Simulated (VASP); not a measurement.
# HfS2 in VASP: a series of runs

HfS2 is run at these levels: PBE+D3(BJ); tasks: single point.

Program: VASP 6.6.1. These are calculated values, not measurements. Logs are shortened: lines on timing, memory, paths and dates and some standing lists are left out, and cuts for length are marked.

**1. The cell of the first run**

The cell holds a slab with vacuum, 6 atoms: a = 3.618 Å, b = 3.618 Å, c = 23.322 Å, α = 90.00°, β = 90.00°, γ = 120.00°.

**2. Single point, PBE+D3(BJ) (layers slid over each other)**

File INCAR:

```
SYSTEM = HfS2
PREC     = Accurate       ! precision mode
ENCUT    = 400            ! plane-wave cutoff, eV
EDIFF    = 1E-6           ! SCF threshold, eV
ISMEAR   = 0              ! smearing method
SIGMA    = 0.05           ! smearing width, eV
LREAL    = .FALSE.        ! projectors in reciprocal space
LASPH    = .TRUE.         ! aspherical terms in the spheres
NELM     = 120            ! most SCF steps
ALGO     = Normal         ! electronic algorithm
ISIF     = 2              ! what is computed and relaxed
LWAVE    = .FALSE.        ! write WAVECAR
LCHARG   = .FALSE.        ! write CHGCAR
LDIPOL   = .TRUE.       
IDIPOL   = 3            
DIPOL    = 0.5 0.5 0.407
GGA      = PE             ! functional
IVDW     = 12             ! dispersion correction
NBANDS   = 31             ! bands
GGA_COMPAT= .FALSE.      
NELMDL   = -8
```

File KPOINTS:

```
Automatic mesh
0
G
  9 9 1
  0 0 0
```

File POSCAR:

```
HfS2
1.0
    3.6184391131      0.0000000000      0.0000000000
   -1.8092195565      3.1336601940      0.0000000000
    0.0000000000      0.0000000000     23.3221817532
Hf S
2 4
Direct
    0.0000000000      0.0000000000      0.2553597044
    0.3333333333     -0.3333333333      0.5576938064
    0.3333333333      0.6666666667      0.3177700506
    0.6666666667      0.3333333333      0.1929493582
    0.6666666667      0.3333333333      0.6201041526
    1.0000000000      0.0000000000      0.4952834601
```

Potentials or basis: VASP PAW PBE potentials, release 64 (Hf_pv, S).

Run with:

```
$ cat potpaw_PBE.64/Hf_pv/POTCAR potpaw_PBE.64/S/POTCAR > POTCAR
$ mpirun -np 1 vasp_std > vasp.out
```

OUTCAR:

```text
SYSTEM = HfS2
   PREC = Accurate
   ENCUT = 400
   EDIFF = 1E-6
   ISMEAR = 0
   LREAL = .FALSE.
   LASPH = .TRUE.
   NELM = 120
   ISIF = 2
   GGA = PE
   IVDW = 12
   NELMDL = -8
 IVDW          = 12

 ion  position               nearest neighbor table
   1  0.000  0.000  0.255-   3 2.55   4 2.55   3 2.55   4 2.55   4 2.55   3 2.55
   2  0.333  0.667  0.558-   5 2.55   5 2.55   5 2.55   6 2.55   6 2.55   6 2.55
   3  0.333  0.667  0.318-   1 2.55   1 2.55   1 2.55
   4  0.667  0.333  0.193-   1 2.55   1 2.55   1 2.55
   5  0.667  0.333  0.620-   2 2.55   2 2.55   2 2.55
   6  0.000  0.000  0.495-   2 2.55   2 2.55   2 2.55

  LATTYP: Found a hexagonal cell.
 ALAT       =     3.6184391131
 C/A-ratio  =     6.4453707867

  Lattice vectors:

 A1 = (   3.6184391131,   0.0000000000,   0.0000000000)
 A2 = (  -1.8092195565,   3.1336601940,   0.0000000000)
 A3 = (   0.0000000000,   0.0000000000,  23.3221817532)

Analysis of symmetry for initial positions (statically):
=====================================================================
 Subroutine PRICEL returns:
 Original cell was already a primitive cell.

 Routine SETGRP: Setting up the symmetry group for a
 hexagonal supercell.

 Subroutine GETGRP returns: Found 12 space group operations
 (whereof  6 operations were pure point group operations)
 out of a pool of 24 trial point group operations.

The static configuration has the point symmetry C_3v.
 The point group associated with its full space group is D_3d.

Analysis of symmetry for dynamics (positions and initial velocities):
=====================================================================
 Subroutine PRICEL returns:
 Original cell was already a primitive cell.

 Routine SETGRP: Setting up the symmetry group for a
 hexagonal supercell.

 Subroutine GETGRP returns: Found 12 space group operations
 (whereof  6 operations were pure point group operations)
 out of a pool of 24 trial point group operations.

The dynamic configuration has the point symmetry C_3v.
 The point group associated with its full space group is D_3d.

 Subroutine INISYM returns: Found 12 space group operations
 (whereof  6 operations are pure point group operations),
 and found     1 'primitive' translations

----------------------------------------------------------------------------------------

                                     Primitive cell

  volume of cell :     264.4493

  direct lattice vectors                    reciprocal lattice vectors
     3.618439113  0.000000000  0.000000000     0.276362257  0.159557823  0.000000000
    -1.809219556  3.133660194  0.000000000     0.000000000  0.319115647  0.000000000
     0.000000000  0.000000000 23.322181753     0.000000000  0.000000000  0.042877635

  length of vectors
     3.618439113  3.618439113 23.322181753     0.319115647  0.319115647  0.042877635

  position of ions in fractional coordinates (direct lattice)
     0.000000000  0.000000000  0.255359704
     0.333333333  0.666666667  0.557693806
     0.333333333  0.666666667  0.317770051
     0.666666667  0.333333333  0.192949358
     0.666666667  0.333333333  0.620104153
     0.000000000  0.000000000  0.495283460

  ion indices of the primitive-cell ions
   primitive index   ion index
                 1           1
                 2           2
                 3           3
                 4           4
                 5           5
                 6           6

----------------------------------------------------------------------------------------

 KPOINTS: Automatic mesh

Automatic generation of k-mesh.
 Grid dimensions read from file:
 generate k-points for:    9    9    1

 Generating k-lattice:

  Cartesian coordinates                     Fractional coordinates (reciprocal lattice)
     0.030706917  0.017728647  0.000000000     0.111111111 -0.000000000  0.000000000
     0.000000000  0.035457294  0.000000000     0.000000000  0.111111111  0.000000000
     0.000000000  0.000000000  0.042877635     0.000000000  0.000000000  1.000000000

  Length of vectors
     0.035457294  0.035457294  0.042877635

  Shift w.r.t. Gamma in fractional coordinates (k-lattice)
     0.000000000  0.000000000  0.000000000

 Subroutine IBZKPT returns following result:
 ===========================================

 Found     12 irreducible k-points:

 Following reciprocal coordinates:
            Coordinates               Weight
  0.000000  0.000000  0.000000      1.000000
  0.111111 -0.000000  0.000000      6.000000
  0.222222  0.000000  0.000000      6.000000
  0.333333  0.000000  0.000000      6.000000
  0.444444  0.000000  0.000000      6.000000
  0.111111  0.111111  0.000000      6.000000
  0.222222  0.111111  0.000000     12.000000
  0.333333  0.111111  0.000000     12.000000
  0.444444  0.111111  0.000000      6.000000
  0.222222  0.222222  0.000000      6.000000
  0.333333  0.222222  0.000000     12.000000
  0.333333  0.333333  0.000000      2.000000
   k-points           NKPTS =     12   k-points in BZ     NKDIM =     12   number of bands    NBANDS=     31
   number of dos      NEDOS =    301   number of ions     NIONS =      6
   total plane-waves  NPLWV =  92160
   dimension x,y,z NGX =    24 NGY =   24 NGZ =  160
   dimension x,y,z NGXF=    48 NGYF=   48 NGZF=  320
   ions per type =               2   4
   NGX,Y,Z   is equivalent  to a cutoff of  11.03, 11.03, 11.41 a.u.
   NGXF,Y,Z  is equivalent  to a cutoff of  22.05, 22.05, 22.81 a.u.
 SYSTEM =  HfS2
   PREC   = accura    normal or accurate (medium, high low for compatibility)
   ISTART =      0    job   : 0-new  1-cont  2-samecut
   ICHARG =      2    charge: 1-file 2-atom 10-const
   ISPIN  =      1    spin polarized calculation?
   LNONCOLLINEAR =      F non collinear calculations
   LSORBIT =      F    spin-orbit coupling
   LASPH  =      T    aspherical Exc in radial PAW
   ENCUT  =  400.0 eV  29.40 Ry    5.42 a.u.   5.90  5.90 38.03*2*pi/ulx,y,z
   NELM   =    120;   NELMIN=  2; NELMDL= -8     # of ELM steps
   EDIFF  = 0.1E-05   stopping-criterion for ELM
   LREAL  =      F    real-space projection
   EDIFFG = 0.1E-04   stopping-criterion for IOM
   NSW    =      0    number of steps for IOM
   IBRION =     -1    ionic relax: 0-MD 1-quasi-New 2-CG
   NFREE  =      0    steps in history (QN), initial steepest desc. (CG)
   ISIF   =      2    stress and relaxation
   ISYM   =      2    0-nonsym 1-usesym 2-fastsym
   POTIM  = 0.5000    time-step for ionic-motion
   TEBEG  =    0.0;   TEEND  =   0.0 temperature during run
   PSTRESS=    0.0 pullay stress
   NELECT =      44.0000    total number of electrons
   NUPDOWN=      -1.0000    fix difference up-down
   EMIN   =  10.00;   EMAX   =-10.00  energy-range for DOS
   EFERMI =   0.00;   METHOD = LEGACY
   ISMEAR =     0;   SIGMA  =   0.05  broadening in eV -4-tet -1-fermi 0-gaus
   EFERMI_NEDOS =   21; number of points for ismear=-14 and -15
   IALGO  =     38    algorithm
   IMIX   =      4    mixing-type and parameters
     AMIX     =   0.40;   BMIX     =  1.00
     AMIX_MAG =   1.60;   BMIX_MAG =  1.00
  volume/ion in A,a.u.               =      44.07       297.43
  Fermi-wavevector in a.u.,A,eV,Ry     =   0.900420  1.701546 11.030998  0.810755
  Thomas-Fermi vector in A             =   2.023375
   LORBIT       =      0    0 simple, 1 ext, 2 COOP (PROOUT), +10 PAW based schemes
   GGA     = PE    functional components
   LHFCALC =     F    Hartree Fock is set to
   AEXX    =    0.0000 exact exchange contribution
   IVDW    =    12    specifies the selected vdW correction
   LEPSILON=     F    determine dielectric tensor
   LRPA    =     F    only Hartree local field effects (RPA)
 non-spin polarized calculation
 Gauss-broadening in eV      SIGMA  =   0.05
  energy-cutoff  :      400.00
  volume of cell :      264.45
 maximum number of plane-waves:      4828
 NGX is ok and might be reduce to    24
   NGX = 11   NGY = 11   NGZ = 77

 dipolmoment           0.000000      0.000000      0.000008 electrons x Angstroem

 number of electron      44.0000007 magnetization

 dipolmoment           0.000000      0.000000     -0.000000 electrons x Angstroem

 Free energy of the ion-electron system (eV)
  ---------------------------------------------------
  ext. energy  EPLUGINS =         0.00000000
  ---------------------------------------------------
  free energy    TOTEN  =       -45.84441025 eV

  energy without entropy =      -45.84441025  energy(sigma->0) =      -45.84441025

 E-fermi :  -1.2366     XC(G=0):  -5.4205

 val. band max:       -1.5182103969   @ k =   0.0000   0.0000   0.0000
 cond. band min:      -0.2994769870   @ k =   0.4444   0.0000   0.0000
 fundamental gap:      1.2187334100
 Fermi energy:        -1.2365900743

 k-point     1 :       0.0000    0.0000    0.0000
  band No.  band energies     occupation
      1     -32.1761      2.00000
      2     -32.1761      2.00000
      3     -32.0639      2.00000
      4     -32.0639      2.00000
      5     -32.0639      2.00000
      6     -32.0639      2.00000
[... 23 lines left out ...]
     30       4.1172      0.00000
     31       4.1890      0.00000

 k-point     2 :       0.1111   -0.0000    0.0000
  band No.  band energies     occupation
      1     -32.1716      2.00000
      2     -32.1715      2.00000
      3     -32.0874      2.00000
      4     -32.0874      2.00000
      5     -32.0692      2.00000
      6     -32.0692      2.00000
[... 23 lines left out ...]
     30       3.6259      0.00000
     31       4.1787      0.00000

 k-point     3 :       0.2222    0.0000    0.0000
  band No.  band energies     occupation
      1     -32.1606      2.00000
      2     -32.1606      2.00000
      3     -32.1458      2.00000
      4     -32.1458      2.00000
      5     -32.0825      2.00000
      6     -32.0825      2.00000
[... 295 lines left out ...]
     30       4.0441      0.00000
     31       5.0959      0.00000

 k-point    12 :       0.3333    0.3333    0.0000
  band No.  band energies     occupation
      1     -32.2002      2.00000
      2     -32.2002      2.00000
      3     -32.2002      2.00000
      4     -32.2002      2.00000
      5     -32.1324      2.00000
      6     -32.1324      2.00000
[... 23 lines left out ...]
     30       4.4387      0.00000
     31       4.4389      0.00000

------------------------ aborting loop because EDIFF is reached ----------------------------------------

 vacuum level on the upper side and lower side of the slab       (xc-potential included)        -0.129        -0.129

 Edisp (eV)   -1.50509

 E8    (eV) :    -0.6686

  FORCE on cell =-STRESS in cart. coord.  units (eV):
  Direction    XX          YY          ZZ          XY          YZ          ZX
  --------------------------------------------------------------------------------------
  -------------------------------------------------------------------------------------
  Total      -0.66285    -0.66285    -0.96792    -0.00000     0.00000     0.00000
  in kB      -4.01589    -4.01589    -5.86421    -0.00000     0.00000     0.00000
  external pressure =       -4.63 kB  Pullay stress =        0.00 kB

 VOLUME and BASIS-vectors are now :
 -----------------------------------------------------------------------------
  energy-cutoff  :      400.00
  volume of cell :      264.45
      direct lattice vectors                 reciprocal lattice vectors
     3.618439113  0.000000000  0.000000000     0.276362257  0.159557823  0.000000000
    -1.809219556  3.133660194  0.000000000     0.000000000  0.319115647  0.000000000
     0.000000000  0.000000000 23.322181753     0.000000000  0.000000000  0.042877635

 POSITION                                       TOTAL-FORCE (eV/Angst)
 -----------------------------------------------------------------------------------
      0.00000      0.00000      5.95555         0.000000     -0.000000      0.032681
     -0.00000      2.08911     13.00664        -0.000000     -0.000000     -0.032681
     -0.00000      2.08911      7.41109         0.000000      0.000000     -0.011740
      1.80922      1.04455      4.50000        -0.000000     -0.000000      0.071666
      1.80922      1.04455     14.46218         0.000000      0.000000     -0.071666
      0.00000      0.00000     11.55109        -0.000000     -0.000000      0.011740
 -----------------------------------------------------------------------------------
    total drift:                               -0.000000     -0.000000     -0.000043

  FREE ENERGIE OF THE ION-ELECTRON SYSTEM (eV)
  ---------------------------------------------------
  free  energy   TOTEN  =       -47.3495021012 eV

  energy  without entropy=      -47.3495021012  energy(sigma->0) =      -47.34950210

 vacuum level on the upper side and lower side of the slab         4.745         4.745
```

It took 90 s on 1 thread of Intel Xeon 8481C, shared host; peak memory 0.3 GiB.

What came out:

```
Free energy                : -47.3495 eV
Largest force              : 0.072 eV/Å
Band gap on the k mesh     : 1.22 eV (least direct gap 2.07 eV)
Dispersion energy per atom : -0.251 eV
```

Forces in eV/Å, atoms in the order of the input:
```
Hf   0.000  0.000  0.033
Hf   0.000  0.000 -0.033
S    0.000  0.000 -0.012
S    0.000  0.000  0.072
S    0.000  0.000 -0.072
S    0.000  0.000  0.012
```

Caveat: the cell differs from its parent crystal (layers slid over each other); spin-orbit coupling is left out, which moves the levels of the heavy elements.

**3. Single point, PBE+D3(BJ)**

File INCAR:

```
SYSTEM = HfS2
  PREC = Accurate
  ENCUT = 400
  EDIFF = 1E-6
  ISMEAR = 0
  SIGMA = 0.05
  LREAL = .False.
  LASPH = .True.
  NELM = 120
  ALGO = Normal
  ISIF = 2
  LWAVE = .False.
  LCHARG = .False.
  LDIPOL = .True.
  IDIPOL = 3
  DIPOL = 0.5 0.5 0.398
  GGA = PE
  IVDW = 12
  NBANDS = 31
  GGA_COMPAT = .False.
  NELMDL = -8
```

File KPOINTS:

```
regular mesh
0
Gamma
  9 9 1
  0 0 0
```

File POSCAR:

```
HfS2
1.0
    3.6184391131      0.0000000000      0.0000000000
   -1.8092195565      3.1336601940      0.0000000000
    0.0000000000      0.0000000000     23.3221817532
Hf S
2 4
Direct
    0.0000000000      0.0000000000      0.2553597044
   -0.3333333333      0.3333333333      0.5405427523
    0.3333333333      0.6666666667      0.3177700506
    0.6666666667      0.3333333333      0.1929493582
    0.0000000000      1.0000000000      0.6029530986
    0.3333333333      0.6666666667      0.4781324061
```

Potentials or basis: VASP PAW PBE potentials, release 64 (Hf_pv, S).

Run with:

```
$ cat potpaw_PBE.64/Hf_pv/POTCAR potpaw_PBE.64/S/POTCAR > POTCAR
$ mpirun -np 1 vasp_std > vasp.out
```

Wall time 72 s (1 thread of Intel Xeon 8481C, shared host); peak memory 0.3 GiB.

Results (log left out):

| Quantity | Value |
| --- | --- |
| Free energy | -47.3813 eV |
| Largest force | 0.073 eV/Å |
| Band gap on the k mesh | 1.19 eV (least direct gap 2.06 eV) |
| Dispersion energy per atom | -0.258 eV |

Forces in eV/Å, atoms in the order of the input:
```
Hf   0.000  0.000  0.038
Hf   0.000  0.000 -0.038
S    0.000  0.000 -0.038
S    0.000  0.000  0.073
S    0.000  0.000 -0.073
S    0.000  0.000  0.038
```

Levels at points of the mesh, in eV from the valence-band top:
```tsv
k point	band 18	band 19	band 20	band 21	band 22	band 23	band 24	band 25	band 26	band 27
(0.00, 0.00, 0.00)	-0.67	-0.03	-0.03	0.00	0.00	2.07	2.07	2.07	2.07	2.67
```

Caveat: spin-orbit coupling is left out, which moves the levels of the heavy elements.
